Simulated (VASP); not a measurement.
# WS2 in VASP: relaxation of the atoms with PBE

Aim: the relaxation of the atoms of WS2 with PBE.

All numbers are computed with VASP 6.6.1; they aren't measurements. Logs are shortened: lines on timing, memory, paths and dates and some standing lists are left out, and cuts for length are marked.

### 1 The cell of the first run

The cell holds a sheet with vacuum, 3 atoms: a = 3.153 Å, b = 3.153 Å, c = 20.000 Å, α = 90.00°, β = 90.00°, γ = 120.00°.

### 2 Relaxation of the atoms, PBE

File INCAR:

```
SYSTEM = WS2
PREC = Accurate
ENCUT = 520
EDIFF = 1E-6
ISMEAR = 0
SIGMA = 0.01
LREAL = .FALSE.
LASPH = .TRUE.
NELM = 60
ALGO = Normal
ISIF = 2
LWAVE = .FALSE.
LCHARG = .FALSE.
LDIPOL = .TRUE.
IDIPOL = 3
DIPOL = 0.5 0.5 0.500
GGA = PE
IBRION = 2
NSW = 80
EDIFFG = -0.003
```

File KPOINTS:

```
regular mesh
0
G
  12 12 1
  0 0 0
```

File POSCAR:

```
WS2
1.0
    3.1530000000      0.0000000000      0.0000000000
   -1.5765000000      2.7305780981      0.0000000000
    0.0000000000      0.0000000000     20.0000000000
W S
1 2
Direct
    0.3333333333      0.6666666667      0.5000000000
    0.6666666667      0.3333333333      0.5785000000
    0.6666666667      0.3333333333      0.4215000000
```

Potentials or basis: VASP PAW PBE potentials, release 64 (W_sv, S).

Run with:

```bash
> cat potpaw_PBE.64/W_sv/POTCAR potpaw_PBE.64/S/POTCAR > POTCAR
> mpirun -np 1 vasp_std > vasp.out
```

OUTCAR:

```text
SYSTEM = WS2
   PREC = Accurate
   ENCUT = 520
   EDIFF = 1E-6
   ISMEAR = 0
   LREAL = .FALSE.
   LASPH = .TRUE.
   NELM = 60
   ISIF = 2
   GGA = PE
   IBRION = 2
   NSW = 80
   EDIFFG = -0.003

 ion  position               nearest neighbor table
   1  0.333  0.667  0.500-   2 2.40   3 2.40   2 2.40   3 2.40   2 2.40   3 2.40
   2  0.667  0.333  0.578-   1 2.40   1 2.40   1 2.40
   3  0.667  0.333  0.422-   1 2.40   1 2.40   1 2.40

  LATTYP: Found a hexagonal cell.
 ALAT       =     3.1530000000
 C/A-ratio  =     6.3431652395

  Lattice vectors:

 A1 = (   3.1530000000,   0.0000000000,   0.0000000000)
 A2 = (  -1.5765000000,   2.7305780981,   0.0000000000)
 A3 = (   0.0000000000,   0.0000000000,  20.0000000000)

Analysis of symmetry for initial positions (statically):
=====================================================================
 Subroutine PRICEL returns:
 Original cell was already a primitive cell.

 Routine SETGRP: Setting up the symmetry group for a
 hexagonal supercell.

 Subroutine GETGRP returns: Found 12 space group operations
 (whereof 12 operations were pure point group operations)
 out of a pool of 24 trial point group operations.

The static configuration has the point symmetry D_3h.

Analysis of symmetry for dynamics (positions and initial velocities):
=====================================================================
 Subroutine PRICEL returns:
 Original cell was already a primitive cell.

 Routine SETGRP: Setting up the symmetry group for a
 hexagonal supercell.

 Subroutine GETGRP returns: Found 12 space group operations
 (whereof 12 operations were pure point group operations)
 out of a pool of 24 trial point group operations.

The dynamic configuration has the point symmetry D_3h.

 Subroutine INISYM returns: Found 12 space group operations
 (whereof 12 operations are pure point group operations),
 and found     1 'primitive' translations

----------------------------------------------------------------------------------------

                                     Primitive cell

  volume of cell :     172.1903

  direct lattice vectors                    reciprocal lattice vectors
     3.153000000  0.000000000  0.000000000     0.317158262  0.183111408  0.000000000
    -1.576500000  2.730578098  0.000000000     0.000000000  0.366222816  0.000000000
     0.000000000  0.000000000 20.000000000     0.000000000  0.000000000  0.050000000

  length of vectors
     3.153000000  3.153000000 20.000000000     0.366222816  0.366222816  0.050000000

  position of ions in fractional coordinates (direct lattice)
     0.333333333  0.666666667  0.500000000
     0.666666667  0.333333333  0.578500000
     0.666666667  0.333333333  0.421500000

  ion indices of the primitive-cell ions
   primitive index   ion index
                 1           1
                 2           2
                 3           3

----------------------------------------------------------------------------------------

 KPOINTS: regular mesh

Automatic generation of k-mesh.
 Grid dimensions read from file:
 generate k-points for:   12   12    1

 Generating k-lattice:

  Cartesian coordinates                     Fractional coordinates (reciprocal lattice)
     0.026429855  0.015259284  0.000000000     0.083333333  0.000000000  0.000000000
     0.000000000  0.030518568  0.000000000     0.000000000  0.083333333  0.000000000
     0.000000000  0.000000000  0.050000000     0.000000000  0.000000000  1.000000000

  Length of vectors
     0.030518568  0.030518568  0.050000000

  Shift w.r.t. Gamma in fractional coordinates (k-lattice)
     0.000000000  0.000000000  0.000000000

 Subroutine IBZKPT returns following result:
 ===========================================

 Found     19 irreducible k-points:

 Following reciprocal coordinates:
            Coordinates               Weight
  0.000000  0.000000  0.000000      1.000000
  0.083333 -0.000000  0.000000      6.000000
  0.166667  0.000000  0.000000      6.000000
  0.250000  0.000000  0.000000      6.000000
  0.333333  0.000000  0.000000      6.000000
  0.416667  0.000000  0.000000      6.000000
[... 11 lines left out ...]
  0.333333  0.250000  0.000000     12.000000
  0.333333  0.333333  0.000000      2.000000
   k-points           NKPTS =     19   k-points in BZ     NKDIM =     19   number of bands    NBANDS=     17
   number of dos      NEDOS =    301   number of ions     NIONS =      3
   total plane-waves  NPLWV =  86400
   dimension x,y,z NGX =    24 NGY =   24 NGZ =  150
   dimension x,y,z NGXF=    48 NGYF=   48 NGZF=  300
   ions per type =               1   2
   NGX,Y,Z   is equivalent  to a cutoff of  12.65, 12.65, 12.47 a.u.
   NGXF,Y,Z  is equivalent  to a cutoff of  25.31, 25.31, 24.94 a.u.
 SYSTEM =  WS2
   PREC   = accura    normal or accurate (medium, high low for compatibility)
   ISTART =      0    job   : 0-new  1-cont  2-samecut
   ICHARG =      2    charge: 1-file 2-atom 10-const
   ISPIN  =      1    spin polarized calculation?
   LNONCOLLINEAR =      F non collinear calculations
   LSORBIT =      F    spin-orbit coupling
   LASPH  =      T    aspherical Exc in radial PAW
   ENCUT  =  520.0 eV  38.22 Ry    6.18 a.u.   5.86  5.86 37.19*2*pi/ulx,y,z
   NELM   =     60;   NELMIN=  2; NELMDL= -5     # of ELM steps
   EDIFF  = 0.1E-05   stopping-criterion for ELM
   LREAL  =      F    real-space projection
   EDIFFG = -.3E-02   stopping-criterion for IOM
   NSW    =     80    number of steps for IOM
   IBRION =      2    ionic relax: 0-MD 1-quasi-New 2-CG
   NFREE  =      1    steps in history (QN), initial steepest desc. (CG)
   ISIF   =      2    stress and relaxation
   ISYM   =      2    0-nonsym 1-usesym 2-fastsym
   POTIM  = 0.5000    time-step for ionic-motion
   TEBEG  =    0.0;   TEEND  =   0.0 temperature during run
   PSTRESS=    0.0 pullay stress
   NELECT =      26.0000    total number of electrons
   NUPDOWN=      -1.0000    fix difference up-down
   EMIN   =  10.00;   EMAX   =-10.00  energy-range for DOS
   EFERMI =   0.00;   METHOD = LEGACY
   ISMEAR =     0;   SIGMA  =   0.01  broadening in eV -4-tet -1-fermi 0-gaus
   EFERMI_NEDOS =   21; number of points for ismear=-14 and -15
   IALGO  =     38    algorithm
   IMIX   =      4    mixing-type and parameters
     AMIX     =   0.40;   BMIX     =  1.00
     AMIX_MAG =   1.60;   BMIX_MAG =  1.00
  volume/ion in A,a.u.               =      57.40       387.33
  Fermi-wavevector in a.u.,A,eV,Ry     =   0.871759  1.647386 10.339934  0.759964
  Thomas-Fermi vector in A             =   1.990912
   LORBIT       =      0    0 simple, 1 ext, 2 COOP (PROOUT), +10 PAW based schemes
   GGA     = PE    functional components
   LHFCALC =     F    Hartree Fock is set to
   AEXX    =    0.0000 exact exchange contribution
   IVDW    =     0    specifies the selected vdW correction
   LEPSILON=     F    determine dielectric tensor
   LRPA    =     F    only Hartree local field effects (RPA)
 conjugate gradient relaxation of ions
 non-spin polarized calculation
 Gauss-broadening in eV      SIGMA  =   0.01
  energy-cutoff  :      520.00
  volume of cell :      172.19
 maximum number of plane-waves:      4660
 NGX is ok and might be reduce to    24
   NGX = 11   NGY = 11   NGZ = 75

 dipolmoment           0.000000      0.000000      0.000000 electrons x Angstroem

--------------------------------------- Ionic step        1  -------------------------------------------

 number of electron      25.9999996 magnetization

 Free energy of the ion-electron system (eV)
  ---------------------------------------------------
  ext. energy  EPLUGINS =         0.00000000
  ---------------------------------------------------
  free energy    TOTEN  =       -23.65894245 eV

  energy without entropy =      -23.65894245  energy(sigma->0) =      -23.65894245

------------------------ aborting loop because EDIFF is reached ----------------------------------------

  FORCE on cell =-STRESS in cart. coord.  units (eV):
  Direction    XX          YY          ZZ          XY          YZ          ZX
  --------------------------------------------------------------------------------------
  -------------------------------------------------------------------------------------
  Total        1.3698212      1.3698212      0.8308160      0.0000000      0.0000000      0.0000000
  in kB       12.7457647     12.7457647      7.7304876      0.0000000      0.0000000      0.0000000
  external PRESSURE =      11.0740057 kB  Pullay stress =       0.0000000 kB
[... 59 lines left out ...]
  energy  without entropy=      -23.6626281408  energy(sigma->0) =      -23.66262814

--------------------------------------- Ionic step        3  -------------------------------------------

 number of electron      25.9999995 magnetization

 dipolmoment           0.000000      0.000000     -0.000000 electrons x Angstroem

 Free energy of the ion-electron system (eV)
  ---------------------------------------------------
  ext. energy  EPLUGINS =         0.00000000
  ---------------------------------------------------
  free energy    TOTEN  =       -23.66263211 eV

  energy without entropy =      -23.66263211  energy(sigma->0) =      -23.66263211

 E-fermi :  -1.6305     XC(G=0):  -3.9142

 val. band max:       -1.7772563993   @ k =   0.3333   0.3333   0.0000
 cond. band min:       0.1833667592   @ k =   0.1667   0.1667   0.0000
 fundamental gap:      1.9606231585
 Fermi energy:        -1.6305045148

 k-point     1 :       0.0000    0.0000    0.0000
  band No.  band energies     occupation
      1     -75.7887      2.00000
      2     -40.0424      2.00000
      3     -39.8601      2.00000
      4     -39.8601      2.00000
      5     -16.6041      2.00000
      6     -15.0032      2.00000
[... 9 lines left out ...]
     16       1.2764      0.00000
     17       1.2764      0.00000
[... 345 lines left out ...]
      3     -40.0963      2.00000
      4     -39.9667      2.00000
      5     -14.0595      2.00000
      6     -14.0123      2.00000
[... 9 lines left out ...]
     16       2.2793      0.00000
     17       3.8799      0.00000

------------------------ aborting loop because EDIFF is reached ----------------------------------------

 vacuum level on the upper side and lower side of the slab       (xc-potential included)        -0.011        -0.011

  FORCE on cell =-STRESS in cart. coord.  units (eV):
  Direction    XX          YY          ZZ          XY          YZ          ZX
  --------------------------------------------------------------------------------------
  -------------------------------------------------------------------------------------
  Total        1.0547231      1.0547231     -0.0250992      0.0000000      0.0000000      0.0000000
  in kB        9.8138742      9.8138742     -0.2335402      0.0000000      0.0000000      0.0000000
  external PRESSURE =       6.4647361 kB  Pullay stress =       0.0000000 kB

 VOLUME and BASIS-vectors are now :
 -----------------------------------------------------------------------------
  energy-cutoff  :      520.00
  volume of cell :      172.19
      direct lattice vectors                 reciprocal lattice vectors
     3.153000000  0.000000000  0.000000000     0.317158262  0.183111408  0.000000000
    -1.576500000  2.730578098  0.000000000     0.000000000  0.366222816  0.000000000
     0.000000000  0.000000000 20.000000000     0.000000000  0.000000000  0.050000000
[... 9 lines left out ...]
  FREE ENERGIE OF THE ION-ELECTRON SYSTEM (eV)
  ---------------------------------------------------
  free  energy   TOTEN  =       -23.6626321127 eV

  energy  without entropy=      -23.6626321127  energy(sigma->0) =      -23.66263211

 reached required accuracy - stopping structural energy minimisation

 vacuum level on the upper side and lower side of the slab         3.855         3.855
```

Wall time 43 s (1 thread of Intel Xeon 6975P-C (Granite Rapids), shared host); peak memory 0.31 GiB.

Results:

```yaml
Free_energy: -23.6626 eV
Energy_gained_by_relaxing: 1.2 meV/atom
Ionic_steps: 3
Band_gap_on_the_k_mesh: 1.96 eV (least direct gap 1.97 eV)
```

The path:
```tsv
step	energy change (eV)	largest force (eV/Å)	pressure (GPa)
1	0.0000	0.2732	1.11
2	-0.0037	0.0092	0.66
3	-0.0037	0.0001	0.65
```

Final structure:
```yaml
crystal:
  lattice:
    - [3.15300, 0.00000, 0.00000]
    - [-1.57650, 2.73058, 0.00000]
    - [0.00000, 0.00000, 20.00000]
  atoms:
    - { symbol: W, position: [0.33333, 0.66667, 0.50000] }
    - { symbol: S, position: [0.66667, 0.33333, 0.57918] }
    - { symbol: S, position: [0.66667, 0.33333, 0.42082] }
```

Caveat: spin-orbit coupling is left out, which moves the levels of the heavy elements.
